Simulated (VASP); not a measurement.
Input of a VASP 6.6.1 run:

Contents of INCAR:

```
  PREC = Accurate
  ENCUT = 600
  EDIFF = 1E-6
  ISMEAR = -1
  SIGMA = 0.02
  LREAL = F
  LASPH = T
  NELM = 80
  ALGO = Normal
  ISIF = 3
  LWAVE = F
  LCHARG = F
  GGA = PS
  IBRION = 2
  NSW = 80
  EDIFFG = -0.005
```

Contents of KPOINTS:

```
Automatic mesh
0
Gamma
  6 6 6
```

File POSCAR:

```
KBr
1.0
    0.0000000000      3.7216415983      3.7216415983
    3.7216415983      0.0000000000      3.7216415983
    3.7216415983      3.7216415983      0.0000000000
K Br
1 1
Direct
    0.0000000000      0.0000000000      0.0000000000
    0.2500000000      0.2500000000      0.2500000000
```

Potentials or basis: VASP PAW PBE potentials, release 64 (K_sv, Br).

Launch:

```bash
$ cat potpaw_PBE.64/K_sv/POTCAR potpaw_PBE.64/Br/POTCAR > POTCAR
$ mpirun -np 1 vasp_std > vasp.out
```

Q: Predict the relaxed cell.

A: a = 5.177 Å, b = 5.177 Å, c = 5.177 Å, α = 60.00°, β = 60.00°, γ = 60.00°.

Q: Predict the relaxed volume.

A: 49.06 Å³/atom.

Q: What does it give for the band gap on the k mesh?

A: 4.33 eV (least direct gap 4.35 eV).

Q: What does it give for the space group after relaxing (to 0.1 Å)?

A: F-43m (No. 216).

The path:
```csv
step,energy change (eV),largest force (eV/Å),pressure (GPa),volume (Å³)
1,0.0000,0.0000,-0.44,103.09
2,-0.0046,0.0000,-0.27,101.01
3,-0.0071,0.0000,0.00,98.12
```

Caveat: the structure was generated, so it needn't be the stable form of KBr; the PAW data sets were made with another functional, which shifts forces and pressure a little. A k mesh can miss the band edges.

Timing: the PBEsol cell relaxation behind this (2 atoms in its input) took 90 s of wall time on one MPI rank of Intel Xeon 6975P-C (Granite Rapids). The host was shared with other jobs.
